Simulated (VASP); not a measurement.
Runs of VASP 6.6.1 on MgO2. The structure is that of space group R-3m (No. 166), or close to it. The cells are those of the table. 

```tsv
cell	gap on the mesh (eV)	pressure (GPa)	largest force (eV/Å)
a = 3.906 Å, angles 52.7°, 3 atoms	2.38	-8.9	1.99
a = 4.113 Å, angles 47.9°, 3 atoms	(b)	-15.6	0.67
a = 4.079 Å, angles 46.3°, 3 atoms	1.45	-10.5	1.01
a = 3.921 Å, angles 46.3°, 3 atoms	2.07	4.9	0.76
a = 3.674 Å, angles 49.6°, 3 atoms	3.54	(a)	2.45
```

Alike in all rows: task single point; level PBEsol; potentials or basis VASP PAW PBE potentials, release 64 (Mg_sv, O); no spin polarisation; k mesh 12 × 12 × 12; cutoff (eV) 840; smearing gaussian 0.05 eV.

**Question.** Fill in the values left out.

**Answer.** (a) 28.3; (b) 1.57.

Caveats: the PAW data sets were made with another functional, which shifts forces and pressure a little; the stress differs along the axes, from -19 to 11 GPa (at least some runs); the stress differs along the axes, from -22 to -12 GPa (at least some runs); the stress differs along the axes, from -23 to -4 GPa (at least some runs); the stress differs along the axes, from -4 to 9 GPa (at least some runs); the stress differs along the axes, from 15 to 56 GPa (at least some runs).

A k mesh can miss the band edges.

Cost: 5 timed runs behind this (PBEsol single point; inputs of 3 atoms) took 90 s to 11 min of wall time each (median 2.9 min), on one MPI rank of various AMD EPYC and Intel Xeon processors. Launch command: `mpirun -np 1 vasp_std > vasp.out`. The hosts were shared with other jobs.
